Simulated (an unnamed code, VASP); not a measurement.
**Two plane-wave programs on YBrO**

```
Br Y O
1.0
     3.82138    0.00000    0.00000
     0.00000    3.82138    0.00000
     0.00000    0.00000   25.62027
Br Y O
2 2 2
Direct
  0.00000 0.50000 0.39032
  0.50000 0.00000 0.60968
  0.50000 0.00000 0.45566
  0.00000 0.50000 0.54434
  0.00000 0.00000 0.50000
  0.50000 0.50000 0.50000
```

Alike in both runs: task single point; functional PBE; dispersion D3(BJ); k mesh 19 × 19 × 1; occupations gaussian, width 0.05 eV; no spin polarisation.

|  | VASP | unnamed code |
| --- | --- | --- |
| version | VASP 6.6.1 | unnamed code |
| potentials or method | VASP PAW PBE potentials, release 64 (Br, Y_sv, O), cutoff 520 eV | scalar-relativistic, plane waves, PAW |
| valence electrons in the cell | 48 | 48 |

|  | VASP | unnamed code | unnamed code less VASP |
| --- | --- | --- | --- |
| gap on the k mesh at the Fermi level (eV) | 4.69 | 4.70 | +0.015 |
| rms of the force components (eV/Å) | 0.005 | 0.002 | -0.0028 |

The unnamed code's warnings: xc potential rough in thin density.

Run times:

- unnamed code: 210 s of wall time on 1 thread of an Arm Neoverse N1, started by `dft run input.yaml --threads 1 --pin off --max-ram 2211MiB --backend cpu --events-out ev --progress --plain --runs-dir out`.

Each run was timed once on a shared host, so it is rough. A run may also have computed things that aren't shown. The unnamed code was a development build.
